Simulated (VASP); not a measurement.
# C (Fd-3m) in VASP: single point with PBE

Aim: the single point of C with PBE.

Program: VASP 6.6.1. These are calculated values, not measurements. Logs are shortened: lines on timing, memory, paths and dates and some standing lists are left out, and cuts for length are marked.

## (1) The cell of the first run

The structure is cubic, space group Fd-3m (No. 227). Conventional cell: a = 3.572 Å, b = 3.572 Å, c = 3.572 Å, α = 90.00°, β = 90.00°, γ = 90.00°. C (site symmetry -43m) has 4 C at 1.55 Å within 2.1 Å.

## (2) Single point, PBE

INCAR

```
PREC = Accurate ; ENCUT = 600
EDIFF = 1E-6 ; ISMEAR = -1
SIGMA = 0.02 ; LREAL = F
LASPH = T ; NELM = 120
ALGO = Normal ; ISIF = 2
LWAVE = F ; LCHARG = F
GGA = PE ; NBANDS = 11
GGA_COMPAT = F
```

KPOINTS

```
Automatic mesh
0
Gamma
  14 14 14
```

POSCAR

```
C
1.0
    0.0000000000      1.7858175697      1.7858175697
    1.7858175697      0.0000000000      1.7858175697
    1.7858175697      1.7858175697      0.0000000000
C
2
Direct
   -0.1250000000     -0.1250000000     -0.1250000000
    0.1250000000      0.1250000000      0.1250000000
```

Potentials or basis: VASP PAW PBE potentials, release 64 (C).

Command:

```sh
$ cat potpaw_PBE.64/C/POTCAR > POTCAR
$ mpirun -np 1 vasp_std > vasp.out
```

OUTCAR:

```text
PREC = Accurate
   ENCUT = 600
   EDIFF = 1E-6
   ISMEAR = -1
   LREAL = F
   LASPH = T
   NELM = 120
   ISIF = 2
   GGA = PE

 ion  position               nearest neighbor table
   1  0.875  0.875  0.875-   2 1.55   2 1.55   2 1.55   2 1.55
   2  0.125  0.125  0.125-   1 1.55   1 1.55   1 1.55   1 1.55

  LATTYP: Found a face centered cubic cell.
 ALAT       =     3.5716351394

  Lattice vectors:

 A1 = (   0.0000000000,   1.7858175697,   1.7858175697)
 A2 = (   1.7858175697,   0.0000000000,   1.7858175697)
 A3 = (   1.7858175697,   1.7858175697,   0.0000000000)

Analysis of symmetry for initial positions (statically):
=====================================================================
 Subroutine PRICEL returns:
 Original cell was already a primitive cell.

 Routine SETGRP: Setting up the symmetry group for a
 face centered cubic supercell.

 Subroutine GETGRP returns: Found 48 space group operations
 (whereof 12 operations were pure point group operations)
 out of a pool of 48 trial point group operations.

The static configuration has the point symmetry D_3d.
 The point group associated with its full space group is O_h .

Analysis of symmetry for dynamics (positions and initial velocities):
=====================================================================
 Subroutine PRICEL returns:
 Original cell was already a primitive cell.

 Routine SETGRP: Setting up the symmetry group for a
 face centered cubic supercell.

 Subroutine GETGRP returns: Found 48 space group operations
 (whereof 12 operations were pure point group operations)
 out of a pool of 48 trial point group operations.

The dynamic configuration has the point symmetry D_3d.
 The point group associated with its full space group is O_h .

 Subroutine INISYM returns: Found 48 space group operations
 (whereof 12 operations are pure point group operations),
 and found     1 'primitive' translations

----------------------------------------------------------------------------------------

                                     Primitive cell

  volume of cell :      11.3905

  direct lattice vectors                    reciprocal lattice vectors
     0.000000000  1.785817570  1.785817570    -0.279983806  0.279983806  0.279983806
     1.785817570  0.000000000  1.785817570     0.279983806 -0.279983806  0.279983806
     1.785817570  1.785817570  0.000000000     0.279983806  0.279983806 -0.279983806

  length of vectors
     2.525527427  2.525527427  2.525527427     0.484946177  0.484946177  0.484946177

  position of ions in fractional coordinates (direct lattice)
     0.875000000  0.875000000  0.875000000
     0.125000000  0.125000000  0.125000000

  ion indices of the primitive-cell ions
   primitive index   ion index
                 1           1
                 2           2

----------------------------------------------------------------------------------------

 KPOINTS: Automatic mesh

Automatic generation of k-mesh.
 Grid dimensions read from file:
 generate k-points for:   14   14   14

 Generating k-lattice:

  Cartesian coordinates                     Fractional coordinates (reciprocal lattice)
    -0.019998843  0.019998843  0.019998843     0.071428571  0.000000000  0.000000000
     0.019998843 -0.019998843  0.019998843     0.000000000  0.071428571  0.000000000
     0.019998843  0.019998843 -0.019998843     0.000000000  0.000000000  0.071428571

  Length of vectors
     0.034639013  0.034639013  0.034639013

  Shift w.r.t. Gamma in fractional coordinates (k-lattice)
     0.000000000  0.000000000  0.000000000

 Subroutine IBZKPT returns following result:
 ===========================================

 Found    104 irreducible k-points:

 Following reciprocal coordinates:
            Coordinates               Weight
  0.000000  0.000000  0.000000      1.000000
  0.071429  0.000000  0.000000      8.000000
  0.142857  0.000000  0.000000      8.000000
  0.214286  0.000000  0.000000      8.000000
  0.285714  0.000000  0.000000      8.000000
  0.357143  0.000000  0.000000      8.000000
[... 16 lines left out ...]
  0.214286  0.142857  0.000000     24.000000
  0.285714  0.142857  0.000000     24.000000
 [... further k-points ...]
   k-points           NKPTS =    104   k-points in BZ     NKDIM =    104   number of bands    NBANDS=     11
   number of dos      NEDOS =    301   number of ions     NIONS =      2
   total plane-waves  NPLWV =   8000
   dimension x,y,z NGX =    20 NGY =   20 NGZ =   20
   dimension x,y,z NGXF=    40 NGYF=   40 NGZF=   40
   ions per type =               2
   NGX,Y,Z   is equivalent  to a cutoff of  13.17, 13.17, 13.17 a.u.
   NGXF,Y,Z  is equivalent  to a cutoff of  26.33, 26.33, 26.33 a.u.
 SYSTEM =  unknown system
   PREC   = accura    normal or accurate (medium, high low for compatibility)
   ISTART =      0    job   : 0-new  1-cont  2-samecut
   ICHARG =      2    charge: 1-file 2-atom 10-const
   ISPIN  =      1    spin polarized calculation?
   LNONCOLLINEAR =      F non collinear calculations
   LSORBIT =      F    spin-orbit coupling
   LASPH  =      T    aspherical Exc in radial PAW
   ENCUT  =  600.0 eV  44.10 Ry    6.64 a.u.   5.04  5.04  5.04*2*pi/ulx,y,z
   NELM   =    120;   NELMIN=  2; NELMDL= -5     # of ELM steps
   EDIFF  = 0.1E-05   stopping-criterion for ELM
   LREAL  =      F    real-space projection
   EDIFFG = 0.1E-04   stopping-criterion for IOM
   NSW    =      0    number of steps for IOM
   IBRION =     -1    ionic relax: 0-MD 1-quasi-New 2-CG
   NFREE  =      0    steps in history (QN), initial steepest desc. (CG)
   ISIF   =      2    stress and relaxation
   ISYM   =      2    0-nonsym 1-usesym 2-fastsym
   POTIM  = 0.5000    time-step for ionic-motion
   TEBEG  =    0.0;   TEEND  =   0.0 temperature during run
   PSTRESS=    0.0 pullay stress
   NELECT =       8.0000    total number of electrons
   NUPDOWN=      -1.0000    fix difference up-down
   EMIN   =  10.00;   EMAX   =-10.00  energy-range for DOS
   EFERMI =   0.00;   METHOD = LEGACY
   ISMEAR =    -1;   SIGMA  =   0.02  broadening in eV -4-tet -1-fermi 0-gaus
   EFERMI_NEDOS =   21; number of points for ismear=-14 and -15
   IALGO  =     38    algorithm
   IMIX   =      4    mixing-type and parameters
     AMIX     =   0.40;   BMIX     =  1.00
     AMIX_MAG =   1.60;   BMIX_MAG =  1.00
  volume/ion in A,a.u.               =       5.70        38.43
  Fermi-wavevector in a.u.,A,eV,Ry     =   1.455206  2.749940 28.812021  2.117624
  Thomas-Fermi vector in A             =   2.572267
   LORBIT       =      0    0 simple, 1 ext, 2 COOP (PROOUT), +10 PAW based schemes
   GGA     = PE    functional components
   LHFCALC =     F    Hartree Fock is set to
   AEXX    =    0.0000 exact exchange contribution
   IVDW    =     0    specifies the selected vdW correction
   LEPSILON=     F    determine dielectric tensor
   LRPA    =     F    only Hartree local field effects (RPA)
 non-spin polarized calculation
  energy-cutoff  :      600.00
  volume of cell :       11.39
 maximum number of plane-waves:       392
   NGX =  9   NGY =  9   NGZ =  9

 number of electron       7.9999999 magnetization

 Free energy of the ion-electron system (eV)
  ---------------------------------------------------
  ext. energy  EPLUGINS =         0.00000000
  ---------------------------------------------------
  free energy    TOTEN  =       -18.19054289 eV

  energy without entropy =      -18.19054289  energy(sigma->0) =      -18.19054289

 E-fermi :  10.0655     XC(G=0): -13.2301

 val. band max:        9.6690717585   @ k =   0.0000   0.0000   0.0000
 cond. band min:      13.7896945112   @ k =   0.3571   0.3571   0.0000
 fundamental gap:      4.1206227527
 Fermi energy:        10.0654861326

 k-point     1 :       0.0000    0.0000    0.0000
  band No.  band energies     occupation
      1     -11.7521      2.00000
      2       9.6691      2.00000
      3       9.6691      2.00000
      4       9.6691      2.00000
      5      15.2480      0.00000
      6      15.2480      0.00000
      7      15.2480      0.00000
      8      22.9062      0.00000
      9      28.9116      0.00000
     10      36.1602      0.00000
     11      36.1602      0.00000

 k-point     2 :       0.0714    0.0000    0.0000
  band No.  band energies     occupation
      1     -11.6114      2.00000
      2       8.7386      2.00000
      3       9.4270      2.00000
      4       9.4270      2.00000
      5      15.5645      0.00000
      6      15.5645      0.00000
      7      15.8004      0.00000
      8      23.0294      0.00000
      9      29.1512      0.00000
     10      34.3496      0.00000
     11      34.3496      0.00000

 k-point     3 :       0.1429    0.0000    0.0000
  band No.  band energies     occupation
      1     -11.1899      2.00000
      2       6.7012      2.00000
      3       8.8636      2.00000
      4       8.8636      2.00000
      5      16.3071      0.00000
      6      16.3071      0.00000
      7      16.7536      0.00000
      8      23.3912      0.00000
      9      29.7101      0.00000
     10      32.7961      0.00000
     11      32.7961      0.00000

 k-point     4 :       0.2143    0.0000    0.0000
  band No.  band energies     occupation
      1     -10.4920      2.00000
      2       4.3165      2.00000
      3       8.2273      2.00000
      4       8.2273      2.00000
      5      17.1074      0.00000
      6      17.1074      0.00000
      7      17.5057      0.00000
      8      23.9353      0.00000
      9      30.1937      0.00000
     10      32.0564      0.00000
     11      32.0564      0.00000
[... 239 lines left out ...]
 k-point    22 :       0.1429    0.1429    0.0000
  band No.  band energies     occupation
      1     -11.0027      2.00000
      2       7.5890      2.00000
      3       7.5890      2.00000
      4       7.9746      2.00000
      5      14.7335      0.00000
      6      17.9624      0.00000
      7      17.9624      0.00000
      8      22.7208      0.00000
      9      29.8703      0.00000
     10      30.1089      0.00000
     11      37.1121      0.00000

 k-point    23 :       0.2143    0.1429    0.0000
  band No.  band energies     occupation
      1     -10.4907      2.00000
      2       5.8703      2.00000
      3       6.9059      2.00000
      4       7.6419      2.00000
      5      14.9000      0.00000
      6      18.9216      0.00000
      7      18.9574      0.00000
      8      22.2500      0.00000
      9      29.5212      0.00000
     10      30.6711      0.00000
     11      36.3867      0.00000

 k-point    24 :       0.2857    0.1429    0.0000
  band No.  band energies     occupation
      1      -9.7069      2.00000
      2       3.6669      2.00000
      3       6.3654      2.00000
      4       7.0798      2.00000
      5      15.5706      0.00000
      6      19.6024      0.00000
      7      19.7103      0.00000
      8      22.0170      0.00000
      9      29.9834      0.00000
     10      31.0460      0.00000
     11      35.8967      0.00000

 [... further k-points ...]

------------------------ aborting loop because EDIFF is reached ----------------------------------------

  FORCE on cell =-STRESS in cart. coord.  units (eV):
  Direction    XX          YY          ZZ          XY          YZ          ZX
  --------------------------------------------------------------------------------------
  -------------------------------------------------------------------------------------
  Total       -0.0020296     -0.0020296     -0.0020296     -0.0000000     -0.0000000      0.0000000
  in kB       -0.2854776     -0.2854776     -0.2854776     -0.0000000     -0.0000000      0.0000000
  external PRESSURE =      -0.2854776 kB  Pullay stress =       0.0000000 kB

 VOLUME and BASIS-vectors are now :
 -----------------------------------------------------------------------------
  energy-cutoff  :      600.00
  volume of cell :       11.39
      direct lattice vectors                 reciprocal lattice vectors
     0.000000000  1.785817570  1.785817570    -0.279983806  0.279983806  0.279983806
     1.785817570  0.000000000  1.785817570     0.279983806 -0.279983806  0.279983806
     1.785817570  1.785817570  0.000000000     0.279983806  0.279983806 -0.279983806

 POSITION                                       TOTAL-FORCE (eV/Angst)
 -----------------------------------------------------------------------------------
      3.12518      3.12518      3.12518        -0.000000      0.000000      0.000000
      0.44645      0.44645      0.44645         0.000000     -0.000000     -0.000000
 -----------------------------------------------------------------------------------
    total drift:                                0.000000      0.000000     -0.000000

  FREE ENERGIE OF THE ION-ELECTRON SYSTEM (eV)
  ---------------------------------------------------
  free  energy   TOTEN  =       -18.1905428858 eV

  energy  without entropy=      -18.1905428858  energy(sigma->0) =      -18.19054289
```

It took 19 s on 1 thread of Intel Xeon 8481C, shared host; peak memory 0.12 GiB.

What came out:

```
Free energy            : -18.1905 eV
Pressure               : 0.0 GPa
Band gap on the k mesh : 4.12 eV (least direct gap 5.58 eV)
```

Levels at points of the mesh, in eV from the valence-band top:
| k point | band 2 | band 3 | band 4 | band 5 | band 6 | band 7 |
| --- | --- | --- | --- | --- | --- | --- |
| (0.00, 0.00, 0.00) | 0.00 | 0.00 | 0.00 | 5.58 | 5.58 | 5.58 |
| (0.50, 0.00, 0.00) | -13.33 | -2.79 | -2.79 | 8.44 | 8.44 | 8.79 |
| (0.50, 0.50, 0.00) | -12.74 | -6.27 | -6.27 | 4.75 | 4.75 | 16.74 |
